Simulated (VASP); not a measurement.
SiSO, a slab with vacuum:

```xyz
3
Lattice="2.9345 0.0000 0.0000 -1.4672 2.5413 0.0000 0.0000 0.0000 28.7492" Properties=species:S:1:pos:R:3 pbc="T T T"
Si    0.0000    1.6942    9.1555
O     1.4672    0.8471   10.1701
S     1.4672    0.8471    7.6744
```

Base run:

* Program: VASP 6.6.1
* Functional: r2SCAN
* Potentials or basis: VASP PAW PBE potentials, release 64 (Si, O, S)
* Cutoff: 520 eV
* k mesh: 12 × 12 × 1
* Occupations: fermi-dirac, width 0.02 eV
* Spin: no spin polarisation

Its results: band gap on the k mesh 0.21 eV, direct; largest force 0.067 eV/Å.

Q: The run is repeated on the same cell with these changes: functional from r2SCAN to PBE; further incar settings from ALGO = Normal; EDIFF = 1e-06; NBANDS = 15 to ALGO = Normal; EDIFF = 1e-07; NBANDS = 15. What comes out?

A: Band gap on the k mesh zero (filled and empty bands touch); largest force 0.513 eV/Å.

Caveats: the PAW data sets were made with another functional, which shifts forces and pressure a little (some runs).

A k mesh can miss the band edges.

Wall-clock times with 3 atoms in the input: PBE single point, 55 s; r2SCAN single point, 2.4 min. They ran on one MPI rank of Intel Xeon 6975P-C (Granite Rapids). Launch command: `mpirun -np 1 vasp_std > vasp.out`. This isn't a like-for-like benchmark. The hosts were shared with other jobs, which can slow a run.
